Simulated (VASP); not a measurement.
Rb: single point with PBE

Crystal: Rb.

```xyz
1
Lattice="0.0000 3.1770 3.1770 3.1770 0.0000 3.1770 3.1770 3.1770 0.0000" Properties=species:S:1:pos:R:3 pbc="T T T"
Rb    0.0000    0.0000    0.0000
```

This isn't the form of Rb at room conditions, which is bcc.

```json
{"Program": "VASP 6.6.1", "Task": "single point", "Functional": "PBE", "Potentials or basis": "VASP PAW PBE potentials, release 64 (Rb_sv)", "Cutoff": "500 eV", "k mesh": "11 × 11 × 11", "Occupations": "fermi-dirac, width 0.08 eV", "Spin": "no spin polarisation", "Dipole correction": "no", "Further INCAR settings": "ALGO = Normal; EDIFF = 1e-06; NBANDS = 10"}
```

The pressure is 1.9 GPa. The band gap on the k mesh is zero (an odd number of electrons rules out a gap without spin polarisation).

Levels at points of the mesh, in eV from the Fermi level:
| k point | band 3 | band 4 | band 5 | band 6 | band 7 | band 8 |
| --- | --- | --- | --- | --- | --- | --- |
| (0.00, 0.00, 0.00) | -12.81 | -12.81 | -2.50 | 3.82 | 3.82 | 3.82 |

It took 56 s on 1 thread of Intel Xeon 8259CL, on a shared host, peak memory 0.21 GiB.
